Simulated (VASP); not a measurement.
# GeCF2 in VASP: further runs

GeCF2 is run at these levels: PBE; tasks: single point.

All numbers are computed with VASP 6.6.1; they aren't measurements. Logs are shortened: lines on timing, memory, paths and dates and some standing lists are left out, and cuts for length are marked.

### 1 The cell of the first run

The cell holds a slab with vacuum, 4 atoms: a = 3.297 Å, b = 3.297 Å, c = 30.662 Å, α = 90.00°, β = 90.00°, γ = 120.00°.

### 2 Single point, PBE

File INCAR:

```
  ALGO = Normal
  DIPOL = 0.5 0.5 0.323
  EDIFF = 1E-6
  ENCUT = 520
  GGA = PE
  GGA_COMPAT = False
  IDIPOL = 3
  ISIF = 2
  ISMEAR = 0
  LASPH = True
  LCHARG = False
  LDIPOL = True
  LREAL = False
  LWAVE = False
  NBANDS = 24
  NELM = 120
  NELMDL = -8
  PREC = Accurate
  SIGMA = 0.01
```

File KPOINTS:

```
k-points
0
Gamma
  6 6 1
```

File POSCAR:

```
GeCF2
1.0
    3.2973836539      0.0000000000      0.0000000000
   -1.6486918270      2.8556180103      0.0000000000
    0.0000000000      0.0000000000     30.6622666640
C Ge F
1 1 2
Direct
    0.3333333333      0.6666666667      0.3349348290
    0.6666666667      0.3333333333      0.3159322032
    0.3333333333      0.6666666667      0.3809437355
    0.6666666667      0.3333333333      0.2599593559
```

Potentials or basis: VASP PAW PBE potentials, release 64 (C, Ge_d, F).

The run is started by

```console
cat potpaw_PBE.64/C/POTCAR potpaw_PBE.64/Ge_d/POTCAR potpaw_PBE.64/F/POTCAR > POTCAR
mpirun -np 1 vasp_std > vasp.out
```

OUTCAR:

```text
EDIFF = 1E-6
   ENCUT = 520
   GGA = PE
   ISIF = 2
   ISMEAR = 0
   LASPH = True
   LREAL = False
   NELM = 120
   NELMDL = -8
   PREC = Accurate

 ion  position               nearest neighbor table
   1  0.333  0.667  0.335-   3 1.41   2 1.99   2 1.99   2 1.99
   2  0.667  0.333  0.316-   4 1.72   1 1.99   1 1.99   1 1.99
   3  0.333  0.667  0.381-   1 1.41
   4  0.667  0.333  0.260-   2 1.72

  LATTYP: Found a hexagonal cell.
 ALAT       =     3.2973836539
 C/A-ratio  =     9.2989684800

  Lattice vectors:

 A1 = (   3.2973836539,   0.0000000000,   0.0000000000)
 A2 = (  -1.6486918270,   2.8556180103,   0.0000000000)
 A3 = (   0.0000000000,   0.0000000000,  30.6622666640)

Analysis of symmetry for initial positions (statically):
=====================================================================
 Subroutine PRICEL returns:
 Original cell was already a primitive cell.

 Routine SETGRP: Setting up the symmetry group for a
 hexagonal supercell.

 Subroutine GETGRP returns: Found  6 space group operations
 (whereof  6 operations were pure point group operations)
 out of a pool of 24 trial point group operations.

The static configuration has the point symmetry C_3v.

Analysis of symmetry for dynamics (positions and initial velocities):
=====================================================================
 Subroutine PRICEL returns:
 Original cell was already a primitive cell.

 Routine SETGRP: Setting up the symmetry group for a
 hexagonal supercell.

 Subroutine GETGRP returns: Found  6 space group operations
 (whereof  6 operations were pure point group operations)
 out of a pool of 24 trial point group operations.

The dynamic configuration has the point symmetry C_3v.

 Subroutine INISYM returns: Found  6 space group operations
 (whereof  6 operations are pure point group operations),
 and found     1 'primitive' translations

----------------------------------------------------------------------------------------

                                     Primitive cell

  volume of cell :     288.7180

  direct lattice vectors                    reciprocal lattice vectors
     3.297383654  0.000000000  0.000000000     0.303270746  0.175093447  0.000000000
    -1.648691827  2.855618010  0.000000000     0.000000000  0.350186893  0.000000000
     0.000000000  0.000000000 30.662266664     0.000000000  0.000000000  0.032613375

[... 74 lines left out ...]
   NFREE  =      0    steps in history (QN), initial steepest desc. (CG)
   ISIF   =      2    stress and relaxation
   ISYM   =      2    0-nonsym 1-usesym 2-fastsym
   POTIM  = 0.5000    time-step for ionic-motion
   TEBEG  =    0.0;   TEEND  =   0.0 temperature during run
   PSTRESS=    0.0 pullay stress
   NELECT =      32.0000    total number of electrons
   NUPDOWN=      -1.0000    fix difference up-down
   EMIN   =  10.00;   EMAX   =-10.00  energy-range for DOS
   EFERMI =   0.00;   METHOD = LEGACY
   ISMEAR =     0;   SIGMA  =   0.01  broadening in eV -4-tet -1-fermi 0-gaus
   EFERMI_NEDOS =   21; number of points for ismear=-14 and -15
   IALGO  =     38    algorithm
   IMIX   =      4    mixing-type and parameters
     AMIX     =   0.40;   BMIX     =  1.00
     AMIX_MAG =   1.60;   BMIX_MAG =  1.00
  volume/ion in A,a.u.               =      72.18       487.09
  Fermi-wavevector in a.u.,A,eV,Ry     =   0.786382  1.486046  8.413796  0.618397
  Thomas-Fermi vector in A             =   1.890909
   LORBIT       =      0    0 simple, 1 ext, 2 COOP (PROOUT), +10 PAW based schemes
   GGA     = PE    functional components
   LHFCALC =     F    Hartree Fock is set to
   AEXX    =    0.0000 exact exchange contribution
   IVDW    =     0    specifies the selected vdW correction
   LEPSILON=     F    determine dielectric tensor
   LRPA    =     F    only Hartree local field effects (RPA)
 non-spin polarized calculation
 Gauss-broadening in eV      SIGMA  =   0.01
  energy-cutoff  :      520.00
  volume of cell :      288.72
 maximum number of plane-waves:      7824
 NGX is ok and might be reduce to    28
   NGX = 13   NGY = 13   NGZ =115

 dipolmoment           0.000000      0.000000      0.000001 electrons x Angstroem

 number of electron      32.0000000 magnetization

 dipolmoment           0.000000      0.000000     -0.074523 electrons x Angstroem

 Free energy of the ion-electron system (eV)
  ---------------------------------------------------
  ext. energy  EPLUGINS =         0.00000000
  ---------------------------------------------------
  free energy    TOTEN  =       -20.90324753 eV

  energy without entropy =      -20.90324753  energy(sigma->0) =      -20.90324753

 E-fermi :  -5.7531     XC(G=0):  -2.0465

 val. band max:       -5.7993293109   @ k =   0.0000   0.0000   0.0000
 cond. band min:      -3.9497946931   @ k =   0.0000   0.0000   0.0000
 fundamental gap:      1.8495346178
 Fermi energy:        -5.7531097724

 k-point     1 :       0.0000    0.0000    0.0000
  band No.  band energies     occupation
      1     -30.7715      2.00000
      2     -30.6710      2.00000
      3     -29.9528      2.00000
      4     -29.9528      2.00000
      5     -29.9071      2.00000
      6     -29.9071      2.00000
[... 178 lines left out ...]
     23       6.3687      0.00000
     24       6.7467      0.00000

------------------------ aborting loop because EDIFF is reached ----------------------------------------

 vacuum level on the upper side and lower side of the slab       (xc-potential included)        -0.796         0.568

  FORCE on cell =-STRESS in cart. coord.  units (eV):
  Direction    XX          YY          ZZ          XY          YZ          ZX
  --------------------------------------------------------------------------------------
  -------------------------------------------------------------------------------------
  Total        0.9333066      0.9333066      2.3683599     -0.0000000     -0.0000000     -0.0000000
  in kB        5.1791810      5.1791810     13.1426953     -0.0000000     -0.0000000     -0.0000000
  external PRESSURE =       7.8336857 kB  Pullay stress =       0.0000000 kB

 VOLUME and BASIS-vectors are now :
 -----------------------------------------------------------------------------
  energy-cutoff  :      520.00
  volume of cell :      288.72
      direct lattice vectors                 reciprocal lattice vectors
     3.297383654  0.000000000  0.000000000     0.303270746  0.175093447  0.000000000
    -1.648691827  2.855618010  0.000000000     0.000000000  0.350186893  0.000000000
     0.000000000  0.000000000 30.662266664     0.000000000  0.000000000  0.032613375

 POSITION                                       TOTAL-FORCE (eV/Angst)
 -----------------------------------------------------------------------------------
     -0.00000      1.90375     10.26986        -0.000000      0.000000     -0.253031
      1.64869      0.95187      9.68720         0.000000     -0.000000      0.445030
     -0.00000      1.90375     11.68060         0.000000     -0.000000      0.618628
      1.64869      0.95187      7.97094        -0.000000     -0.000000     -0.810628
 -----------------------------------------------------------------------------------
    total drift:                               -0.000001      0.000001      0.001763

  FREE ENERGIE OF THE ION-ELECTRON SYSTEM (eV)
  ---------------------------------------------------
  free  energy   TOTEN  =       -20.9032475253 eV

  energy  without entropy=      -20.9032475253  energy(sigma->0) =      -20.90324753

 vacuum level on the upper side and lower side of the slab         0.883         2.294
```

stdout:

```text
POSCAR found type information on POSCAR C GeF
 POSCAR found :  3 types and       4 ions
 scaLAPACK will be used
 LDA part: xc-table for (Slater+PW92), standard interpolation
 POSCAR, INCAR and KPOINTS ok, starting setup
 FFT: planning ... GRIDC
 FFT: planning ... GRID_SOFT
 FFT: planning ... GRID
 WAVECAR not read
 entering main loop
```

Wall time 2.2 min (1 thread of Intel Xeon 8481C, shared host); peak memory 0.46 GiB.

What came out:

```
Free energy            : -20.9032 eV
Largest force          : 0.811 eV/Å
Band gap on the k mesh : 1.85 eV
```

Forces in eV/Å, atoms in the order of the input:
```
C    0.000  0.000 -0.253
Ge   0.000  0.000  0.445
F    0.000  0.000  0.619
F    0.000  0.000 -0.811
```

### 3 Single point, PBE

File INCAR:

```
PREC = Accurate
ENCUT = 520
EDIFF = 1E-6
ISMEAR = 1
SIGMA = 0.5
LREAL = False
LASPH = True
NELM = 120
ALGO = Normal
ISIF = 2
LWAVE = False
LCHARG = False
LDIPOL = True
IDIPOL = 3
DIPOL = 0.5 0.5 0.323
GGA = PE
NBANDS = 24
GGA_COMPAT = False
NELMDL = -8
```

File KPOINTS:

```
Automatic mesh
0
Gamma
  6 6 1
```

POSCAR is that of step 2.

Potentials or basis: VASP PAW PBE potentials, release 64 (C, Ge_d, F).

The run is started by

```console
cat potpaw_PBE.64/C/POTCAR potpaw_PBE.64/Ge_d/POTCAR potpaw_PBE.64/F/POTCAR > POTCAR
mpirun -np 1 vasp_std > vasp.out
```

OUTCAR:

```text
PREC = Accurate
   ENCUT = 520
   EDIFF = 1E-6
   ISMEAR = 1
   LREAL = False
   LASPH = True
   NELM = 120
   ISIF = 2
   GGA = PE
   NELMDL = -8

 ion  position               nearest neighbor table
   1  0.333  0.667  0.335-   3 1.41   2 1.99   2 1.99   2 1.99
   2  0.667  0.333  0.316-   4 1.72   1 1.99   1 1.99   1 1.99
   3  0.333  0.667  0.381-   1 1.41
   4  0.667  0.333  0.260-   2 1.72

  LATTYP: Found a hexagonal cell.
 ALAT       =     3.2973836539
 C/A-ratio  =     9.2989684800

  Lattice vectors:

 A1 = (   3.2973836539,   0.0000000000,   0.0000000000)
 A2 = (  -1.6486918270,   2.8556180103,   0.0000000000)
 A3 = (   0.0000000000,   0.0000000000,  30.6622666640)

Analysis of symmetry for initial positions (statically):
=====================================================================
 Subroutine PRICEL returns:
 Original cell was already a primitive cell.

 Routine SETGRP: Setting up the symmetry group for a
 hexagonal supercell.

 Subroutine GETGRP returns: Found  6 space group operations
 (whereof  6 operations were pure point group operations)
 out of a pool of 24 trial point group operations.

[... 157 lines left out ...]
 fundamental gap:      1.8503265228
 Fermi energy:        -5.5249363954

 k-point     1 :       0.0000    0.0000    0.0000
  band No.  band energies     occupation
      1     -30.7723      2.00000
      2     -30.6720      2.00000
      3     -29.9545      2.00000
      4     -29.9545      2.00000
      5     -29.9089      2.00000
      6     -29.9089      2.00000
[... 178 lines left out ...]
     23       6.3680      0.00000
     24       6.7458      0.00000

------------------------ aborting loop because EDIFF is reached ----------------------------------------

 vacuum level on the upper side and lower side of the slab       (xc-potential included)        -0.797         0.569

  FORCE on cell =-STRESS in cart. coord.  units (eV):
  Direction    XX          YY          ZZ          XY          YZ          ZX
  --------------------------------------------------------------------------------------
  -------------------------------------------------------------------------------------
  Total        0.9258661      0.9258661      2.3671643     -0.0000000      0.0000000      0.0000000
  in kB        5.1378912      5.1378912     13.1360604     -0.0000000      0.0000000      0.0000000
  external PRESSURE =       7.8039476 kB  Pullay stress =       0.0000000 kB

 VOLUME and BASIS-vectors are now :
 -----------------------------------------------------------------------------
  energy-cutoff  :      520.00
  volume of cell :      288.72
      direct lattice vectors                 reciprocal lattice vectors
     3.297383654  0.000000000  0.000000000     0.303270746  0.175093447  0.000000000
    -1.648691827  2.855618010  0.000000000     0.000000000  0.350186893  0.000000000
     0.000000000  0.000000000 30.662266664     0.000000000  0.000000000  0.032613375

 POSITION                                       TOTAL-FORCE (eV/Angst)
 -----------------------------------------------------------------------------------
     -0.00000      1.90375     10.26986         0.000000      0.000000     -0.249437
      1.64869      0.95187      9.68720        -0.000000     -0.000000      0.442011
     -0.00000      1.90375     11.68060        -0.000000     -0.000000      0.617487
      1.64869      0.95187      7.97094         0.000000      0.000000     -0.810060
 -----------------------------------------------------------------------------------
    total drift:                               -0.000001      0.000001      0.001762

  FREE ENERGIE OF THE ION-ELECTRON SYSTEM (eV)
  ---------------------------------------------------
  free  energy   TOTEN  =       -20.8998804547 eV

  energy  without entropy=      -20.9080791359  energy(sigma->0) =      -20.90261335

 vacuum level on the upper side and lower side of the slab         0.882         2.295
```

OSZICAR:

```text
N       E                     dE             d eps       ncg     rms          rms(c)
DAV:   1     0.308752283503E+03    0.30875E+03   -0.13837E+04   376   0.129E+03
DAV:   2     0.216336127397E+02   -0.28712E+03   -0.27256E+03   472   0.334E+02
DAV:   3    -0.211703542856E+02   -0.42804E+02   -0.42413E+02   448   0.138E+02
[... 17 lines left out ...]
DAV:  21    -0.208998665991E+02   -0.13092E-04   -0.53247E-07   328   0.752E-03    0.784E-04
DAV:  22    -0.208998751798E+02   -0.85807E-05   -0.43619E-07   296   0.607E-03    0.642E-04
DAV:  23    -0.208998772308E+02   -0.20510E-05   -0.94675E-08   272   0.280E-03    0.356E-04
DAV:  24    -0.208998799450E+02   -0.27141E-05   -0.11301E-07   248   0.209E-03    0.395E-04
DAV:  25    -0.208998804547E+02   -0.50973E-06   -0.21131E-08   280   0.167E-03
   1 F= -.20899880E+02 E0= -.20902613E+02  d E =0.819868E-02
```

It took 2.4 min on 1 thread of Intel Xeon 8481C, shared host; peak memory 0.46 GiB.

What came out:

- Free energy: -20.8999 eV
- Largest force: 0.810 eV/Å
- Band gap on the k mesh: 1.85 eV

Forces in eV/Å, atoms in the order of the input:
```
C    0.000  0.000 -0.249
Ge   0.000  0.000  0.442
F    0.000  0.000  0.617
F    0.000  0.000 -0.810
```
